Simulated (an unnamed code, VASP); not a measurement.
# Two plane-wave programs on KTi

```
CELL_PARAMETERS angstrom
3.99156 0.00000 0.00000
0.00000 3.99156 0.00000
0.00000 0.00000 3.99156
ATOMIC_POSITIONS crystal
K 0.00000 0.00000 0.00000
Ti 0.50000 0.50000 0.50000
```

Alike in both runs: task relaxation of cell and atoms; functional PBE; k mesh 14 × 14 × 14; occupations gaussian, width 0.1 eV; no spin polarisation.

```csv
,VASP,unnamed code
version,VASP 6.6.1,unnamed code
potentials or method,"VASP PAW PBE potentials, release 64 (K_sv, Ti_sv)","scalar-relativistic, plane waves, PAW"
plane-wave cutoff (eV),600,420
valence electrons in the cell,21,21
```

|  | VASP | unnamed code | unnamed code less VASP |
| --- | --- | --- | --- |
| gap on the k mesh at the Fermi level, each at its own relaxed structure (eV) | none | none | - |
| relaxed volume (Å³/atom) | 32.10 | 31.98 | -0.119 |
| relaxed length of the cell vector where the two differ most in proportion (Å) | 4.004 | 3.999 | -0.0049 |

A gap of «none» marks a metal or a gap that the smearing closes.

Run times:

|  | VASP | unnamed code |
| --- | --- | --- |
| wall time | not given | 29 s |
| run on | 1 core | 1 thread |
| processor | Intel Xeon 8259CL | Arm Neoverse V1 |
| launch command | `mpirun -np 1 vasp_std > vasp.out` | `dft run input.yaml --threads 1 --pin off --max-ram 2560MiB --backend cpu --events-out ev --progress --plain --runs-dir out` |

Each run was timed once on a shared host, so it is rough. The unnamed code's time covers its whole relaxation, of 4 steps. The unnamed code was a development build.
